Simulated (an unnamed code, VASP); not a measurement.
Te2Mo: VASP beside the unnamed code

Contents of INCAR:

```
SYSTEM = Te2Mo
PREC = Accurate ; ENCUT = 520
EDIFF = 1E-6 ; ISMEAR = 0
SIGMA = 0.02 ; LREAL = .FALSE.
LASPH = .TRUE. ; NELM = 80
ALGO = Normal ; ISIF = 2
LWAVE = .FALSE. ; LCHARG = .FALSE.
LDIPOL = .TRUE. ; IDIPOL = 3
DIPOL = 0.5 0.5 0.500 ; GGA = PE
IVDW = 12 ; IBRION = 2
NSW = 60 ; EDIFFG = -0.01
```

The input KPOINTS:

```
Automatic mesh
0
G
  12 12 1
  0 0 0
```

The input POSCAR:

```
Te2Mo
1.0
    3.4338143497      0.0000000000      0.0000000000
   -1.7169071749      2.9737704587      0.0000000000
    0.0000000000      0.0000000000     33.2702079551
Te Mo
2 1
Direct
    0.3333333333      0.6666666667      0.4453878238
    0.3333333333      0.6666666667      0.5546121762
    0.6666666667      0.3333333333      0.5000000000
```

Input for the unnamed code:

```yaml
crystal:
  lattice:
    - [3.4338143497, 0.0, 0.0]
    - [-1.7169071749, 2.9737704587, 0.0]
    - [0.0, 0.0, 33.2702079551]
  atoms:
    - { symbol: Te, position: [0.3333333333, 0.6666666667, 0.4453878238] }
    - { symbol: Mo, position: [0.6666666667, 0.3333333333, 0.5] }
    - { symbol: Te, position: [0.3333333333, 0.6666666667, 0.5546121762] }
  periodic: [true, true, false]
basis:
  ecutwfc: 420
kpoints:
  mp_grid: { grid: [12, 12, 1] }
  band_path:
    path:
      - [0, 0, 0]
      - [0.5, 0, 0]
      - [0.3333333333333, 0.3333333333333, 0]
      - [0, 0, 0]
    npoints: 8
hamiltonian:
  xc: pbe
  dispersion: d3bj
scf:
  occupations: { method: gaussian, width: 0.02 }
output:
  forces: true
  stress: true
  eigenvalues: true
  write_density: true
  write_potential: true
  elf: true
  volumetric_format: npy
relax:
  adjacent_minimum: "off"
  f_tol: 0.01
  max_steps: 40
```

Change from the starting cell: biaxial strain -0.020, atoms relaxed.

Alike in both runs: task relaxation of the atoms; functional PBE; dispersion D3(BJ); k mesh 12 × 12 × 1; occupations gaussian, width 0.02 eV; no spin polarisation.

|  | VASP | unnamed code |
| --- | --- | --- |
| version | VASP 6.6.1 | unnamed code |
| potentials or method | VASP PAW PBE potentials, release 64 (Te, Mo_sv) | scalar-relativistic, plane waves, PAW |
| plane-wave cutoff (eV) | 520 | 420 |
| valence electrons in the cell | 26 | 46 |

```tsv
	VASP	unnamed code	unnamed code less VASP
gap on the k mesh at the Fermi level, each at its own relaxed structure (eV)	1.19	1.19	0.000
```

VASP's potentials hold 26 valence electrons a cell and the unnamed code's 46, so a difference there can come from the potentials and not from the codes. The unnamed code's warnings: stress scf threshold loose, xc potential rough in thin density.

Neither program's run includes spin-orbit coupling.

Cost of the runs:

|  | VASP | unnamed code |
| --- | --- | --- |
| wall time | not given | 71 s |
| run on | 1 core | 2 threads |
| processor | virtual AMD Turin | Intel Xeon Platinum 8175M (Skylake/Cascade Lake) |
| launch command | `mpirun -np 1 vasp_std > vasp.out` | `dft run input.yaml --threads 2 --pin off --max-ram 5120MiB --backend cpu --events-out ev --progress --plain --runs-dir out` |

Each time is that of a single run on a shared host, so it is rough. The unnamed code's time covers its whole relaxation, of 4 steps. The unnamed code was a development build.
